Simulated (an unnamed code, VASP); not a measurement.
Two plane-wave programs on LiY3

```
CELL_PARAMETERS angstrom
3.65637 0.00000 0.00000
0.00000 3.65637 0.00000
0.00000 0.00000 8.71462
ATOMIC_POSITIONS crystal
Li 0.00000 0.00000 0.00000
Y 0.50000 0.50000 0.77816
Y 0.00000 0.00000 0.50000
Y 0.50000 0.50000 0.22184
```

Change from the starting cell: species swapped into the TlIn3 type (P4/mmm, No. 123).

Alike in both runs: functional PBE; k mesh 6 × 6 × 2; occupations gaussian, width 0.1 eV; no spin polarisation.

The unnamed code relaxed the structure, and its values are those at the end. VASP's run is a single point on that final structure, the one shown.

|  | VASP | unnamed code |
| --- | --- | --- |
| version | VASP 6.6.1 | unnamed code |
| potentials or method | VASP PAW PBE potentials, release 64 (Li_sv, Y_sv) | scalar-relativistic, plane waves, PAW |
| plane-wave cutoff (eV) | 520 | 420 |
| valence electrons in the cell | 36 | 36 |

|  | VASP | unnamed code | unnamed code less VASP |
| --- | --- | --- | --- |
| gap on the k mesh at the Fermi level (eV) | none | none | - |
| rms of the force components (eV/Å) | 0.004 | 0.002 | -0.0028 |

A gap of «none» marks a metal or a gap that the smearing closes. With one functional, cell and mesh, what is left measures potentials, basis and numerics.

The k mesh is coarse, so the values compare programs but aren't converged. Noted on VASP's run: the cutoff is under 1.25 times that of the potentials, so the pressure is a little rough.

Cost of the runs:

|  | unnamed code | VASP |
| --- | --- | --- |
| wall time | 39 s | not given |
| run on | 1 thread | 1 core |
| processor | Intel Xeon Platinum 8259CL (Skylake/Cascade Lake) | AMD EPYC 9R45 (Zen 5) |
| launch command | `dft run input.yaml --threads 1 --pin off --max-ram 2560MiB --backend cpu --events-out ev --progress --plain --runs-dir out` | `mpirun -np 1 vasp_std > vasp.out` |

Each time is that of a single run on a shared host, so it is rough. The unnamed code's time covers its whole relaxation, of 11 steps. The unnamed code was a development build.
